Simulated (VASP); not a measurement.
# ZrS (P4/mmm) in VASP: notebook, part 2 of 2

VASP 6.6.1. The steps go on from the part before.

### Step 4. Relaxation of cell and atoms, PBE, target pressure 20 GPa, at which the enthalpy is minimised

INCAR

```
PREC = Accurate ; ENCUT = 500
EDIFF = 1E-7 ; ISMEAR = 1
SIGMA = 0.1 ; LREAL = False
LASPH = True ; NELM = 120
ALGO = Normal ; ISIF = 3
LWAVE = False ; LCHARG = False
GGA = PE ; IBRION = 2
NSW = 80 ; EDIFFG = -0.01
PSTRESS = 200.0 ; GGA_COMPAT = False
NELMIN = 4
```

KPOINTS

```
regular mesh
0
Gamma
  8 8 6
```

POSCAR

```
ZrS
1.0
    2.9900000000      0.0000000000      0.0000000000
    0.0000000000      2.9900000000      0.0000000000
    0.0000000000      0.0000000000      4.0365000000
Zr S
1 1
Direct
    0.0000000000      0.0000000000      0.0000000000
    0.5000000000      0.5000000000      0.5000000000
```

Potentials or basis: VASP PAW PBE potentials, release 64 (Zr_sv, S).

Started as:

```bash
> cat potpaw_PBE.64/Zr_sv/POTCAR potpaw_PBE.64/S/POTCAR > POTCAR
> mpirun -np 1 vasp_std > vasp.out
```

OUTCAR:

```text
PREC = Accurate
   ENCUT = 500
   EDIFF = 1E-7
   ISMEAR = 1
   LREAL = False
   LASPH = True
   NELM = 120
   ISIF = 3
   GGA = PE
   IBRION = 2
   NSW = 80
   EDIFFG = -0.01
   PSTRESS = 200.0
   NELMIN = 4

 ion  position               nearest neighbor table
   1  0.000  0.000  0.000-   2 2.92   2 2.92   2 2.92   2 2.92   2 2.92   2 2.92   2 2.92   2 2.92

   2  0.500  0.500  0.500-   1 2.92   1 2.92   1 2.92   1 2.92   1 2.92   1 2.92   1 2.92   1 2.92

  LATTYP: Found a simple tetragonal cell.
 ALAT       =     2.9900000000
 C/A-ratio  =     1.3500000000

  Lattice vectors:

 A1 = (   2.9900000000,   0.0000000000,   0.0000000000)
 A2 = (   0.0000000000,   2.9900000000,   0.0000000000)
 A3 = (   0.0000000000,   0.0000000000,   4.0365000000)

Analysis of symmetry for initial positions (statically):
=====================================================================
[... 380 lines left out ...]
 fundamental gap:      0.0592046266
 Fermi energy:        12.9510187292

 k-point     1 :       0.0000    0.0000    0.0000
  band No.  band energies     occupation
      1     -36.3449      2.00000
      2     -14.1354      2.00000
      3     -14.1342      2.00000
      4     -14.1342      2.00000
      5      -3.5478      2.00000
      6       9.6342      2.00000
      7       9.6366      2.00000
      8      10.1320      2.00000
      9      10.1320      2.00000
     10      10.1916      2.00000
     11      15.7289      0.00000
     12      15.7554      0.00000
     13      15.7554      0.00000
[... 354 lines left out ...]
  band No.  band energies     occupation
      1     -36.2388      2.00000
      2     -14.9315      2.00000
      3     -14.2404      2.00000
      4     -14.1412      2.00000
      5      -1.5979      2.00000
      6       4.8703      2.00000
      7       7.6397      2.00000
      8       9.2497      2.00000
      9      11.7284      2.00000
     10      14.2357     -0.00000
     11      15.1326      0.00000
     12      17.1440      0.00000
     13      18.2775      0.00000

 [... further k-points ...]
[... 5 lines left out ...]
  --------------------------------------------------------------------------------------
  -------------------------------------------------------------------------------------
  Total        3.7430964      3.7430964      3.7442847      0.0000000      0.0000000      0.0000000
  in kB      200.0359232    200.0359232    200.0994241      0.0000000      0.0000000      0.0000000
  external PRESSURE =       0.0570902 kB  Pullay stress =     200.0000000 kB
[... 21 lines left out ...]
  energy  without entropy=      -15.1270280158  energy(sigma->0) =      -15.12748854

  enthalpy is  TOTEN    =       -11.3852945733 eV   P V=        3.7424242252

 reached required accuracy - stopping structural energy minimisation
```

It took 7.7 min on 1 thread of AMD EPYC 7R43 (Zen 3), shared host; peak memory 0.14 GiB.

What came out:

```yaml
Free_energy: -15.1277 eV
Relaxed_volume: 14.99 Å³/atom
Relaxed_cell: a = 3.110 Å, b = 3.110 Å, c = 3.100 Å, α = 90.00°, β = 90.00°, γ = 90.00°
Space_group_after_relaxing_to_0.05_Å: Pm-3m (No. 221)
Energy_change_on_relaxing_the_enthalpy_is_what_falls: -554.8 meV/atom
Ionic_steps: 14
Pressure_after_relaxing: 20.0 GPa
Band_gap_on_the_k_mesh: zero (band 9 reaches 16.79 eV, above the bottom of band 10 at 10.19 eV)
```

The path:
| step | energy change (eV) | largest force (eV/Å) | pressure (GPa) | volume (Å³) |
| --- | --- | --- | --- | --- |
| 1 | 0.0000 | 0.0000 | -0.81 | 36.09 |
| 2 | 0.5193 | 0.0000 | 84.78 | 24.57 |
| 3 | -0.4130 | 0.0000 | 39.01 | 27.97 |
| 4 | 0.1870 | 0.0000 | 37.75 | 28.39 |
| 5 | -0.8319 | 0.0000 | 34.00 | 28.34 |
| 6 | -0.8440 | 0.0000 | 33.56 | 28.38 |
| 7 | -1.2934 | 0.0000 | 4.25 | 32.60 |
| 8 | -1.1130 | 0.0000 | 19.81 | 30.01 |
| 9 | -1.1084 | 0.0000 | 20.08 | 29.97 |
| 10 | -1.1043 | 0.0000 | 20.32 | 29.94 |
| 11 | -1.1067 | 0.0000 | 20.18 | 29.96 |
| 12 | -1.1061 | 0.0000 | 20.22 | 29.95 |
| 13 | -1.1135 | 0.0000 | 19.78 | 30.01 |
| 14 | -1.1097 | 0.0000 | 20.01 | 29.98 |

Final structure:
```xyz
2
Lattice="3.1096 0.0000 0.0000 0.0000 3.1096 0.0000 0.0000 0.0000 3.1004" Properties=species:S:1:pos:R:3 pbc="T T T"
Zr    0.0000    0.0000    0.0000
S     1.5548    1.5548    1.5502
```

Caveat: the cell is relaxed towards a set pressure, so the enthalpy falls and the energy may rise; the volume moved by over 15 % at a fixed basis, so the end points are rough.

### Step 5. Relaxation of cell and atoms, PBE, target pressure 30 GPa, at which the enthalpy is minimised

INCAR

```
SYSTEM = ZrS
ALGO = Normal
EDIFF = 1E-7
EDIFFG = -0.01
ENCUT = 500
GGA = PE
GGA_COMPAT = .False.
IBRION = 2
ISIF = 3
ISMEAR = 1
LASPH = .True.
LCHARG = .False.
LREAL = .False.
LWAVE = .False.
NELM = 120
NELMIN = 4
NSW = 80
PREC = Accurate
PSTRESS = 300.0
SIGMA = 0.1
```

KPOINTS

```
k-points
0
Gamma
  8 8 6
  0 0 0
```

POSCAR is that of step 4.

Started as:

```bash
> cat potpaw_PBE.64/Zr_sv/POTCAR potpaw_PBE.64/S/POTCAR > POTCAR
> mpirun -np 1 vasp_std > vasp.out
```

Run time: 7.3 min. Hardware: 1 thread of AMD EPYC 7R43 (Zen 3), shared host; peak memory 0.14 GiB.

It converged, with:

```yaml
Free_energy: -14.9385 eV
Relaxed_volume: 14.38 Å³/atom
Relaxed_cell: a = 3.067 Å, b = 3.067 Å, c = 3.057 Å, α = 90.00°, β = 90.00°, γ = 90.00°
Space_group_after_relaxing_to_0.05_Å: Pm-3m (No. 221)
Energy_change_on_relaxing_the_enthalpy_is_what_falls: -460.2 meV/atom
Ionic_steps: 15
Pressure_after_relaxing: 30.0 GPa
Band_gap_on_the_k_mesh: zero (band 9 reaches 17.60 eV, above the bottom of band 10 at 10.83 eV)
```

The path:
| step | energy change (eV) | largest force (eV/Å) | pressure (GPa) | volume (Å³) |
| --- | --- | --- | --- | --- |
| 1 | 0.0000 | 0.0000 | -0.81 | 36.09 |
| 2 | 4.1715 | 0.0000 | 202.90 | 20.26 |
| 3 | -0.0605 | 0.0000 | 40.56 | 27.92 |
| 4 | 0.0022 | 0.0000 | 44.75 | 27.49 |
| 5 | 0.1089 | 0.0000 | 53.87 | 26.76 |
| 6 | -0.5796 | 0.0000 | 44.88 | 27.31 |
| 7 | -0.5757 | 0.0000 | 45.19 | 27.28 |
| 8 | -1.2622 | 0.0000 | 8.86 | 31.70 |
| 9 | -0.9292 | 0.0000 | 29.58 | 28.81 |
| 10 | -0.9211 | 0.0000 | 29.98 | 28.76 |
| 11 | -0.9154 | 0.0000 | 30.25 | 28.73 |
| 12 | -0.9155 | 0.0000 | 30.24 | 28.73 |
| 13 | -0.9155 | 0.0000 | 30.25 | 28.73 |
| 14 | -0.9229 | 0.0000 | 29.89 | 28.77 |
| 15 | -0.9205 | 0.0000 | 30.01 | 28.76 |

Final structure:
```cif
data_structure
_symmetry_space_group_name_H-M 'P 1'
_symmetry_Int_Tables_number 1
_cell_length_a 3.0672
_cell_length_b 3.0672
_cell_length_c 3.0570
_cell_angle_alpha 90.000
_cell_angle_beta 90.000
_cell_angle_gamma 90.000
_cell_volume 28.76
loop_
_atom_site_label
_atom_site_type_symbol
_atom_site_fract_x
_atom_site_fract_y
_atom_site_fract_z
_atom_site_occupancy
Zr1 Zr 0.00000 0.00000 0.00000 1
S1 S 0.50000 0.50000 0.50000 1
```

Levels at points of the mesh, in eV from the Fermi level:
```
           k point  band 6  band 7  band 8  band 9  band 10  band 11  band 12  band 13
(0.00, 0.00, 0.00)   -3.52   -3.52   -2.81   -2.81    -2.74     2.89     2.92     2.92
(0.50, 0.00, 0.00)   -9.06   -4.26   -4.19   -1.95     3.77     3.84     4.26     5.63
(0.50, 0.50, 0.00)   -6.34   -6.34   -2.70   -1.88     0.23     0.23     1.50     5.59
(0.00, 0.00, 0.50)   -9.04   -4.26   -4.26   -1.92     3.75     3.82     4.32     5.60
(0.50, 0.00, 0.50)   -6.34   -6.33   -2.66   -1.94     0.16     0.20     1.43     5.62
(0.50, 0.50, 0.50)   -8.40   -8.40   -8.39    4.03     4.03     4.04     5.81     5.84
```

Caveat: the cell is relaxed towards a set pressure, so the enthalpy falls and the energy may rise; the volume moved by over 15 % at a fixed basis, so the end points are rough.

### Step 6. Overview

| cell | gap on the mesh (eV) | pressure (GPa) |
| --- | --- | --- |
| relaxed | none | 0.1 |
| relaxed to 10 GPa | none | 10.1 |
| relaxed to 20 GPa | none | 20.0 |
| relaxed to 30 GPa | none | 30.0 |

Alike in all rows: task relaxation of cell and atoms; level PBE; potentials or basis VASP PAW PBE potentials, release 64 (Zr_sv, S); no spin polarisation; k mesh 8 × 8 × 6; cutoff (eV) 500; smearing methfessel-paxton 0.1 eV.

Caveats: the cell is relaxed towards a set pressure, so the enthalpy falls and the energy may rise (some runs); the volume moved by over 15 % at a fixed basis, so the end points are rough (some runs).

Total energies depend on the potentials used, so only differences within one code and one set of settings carry meaning.
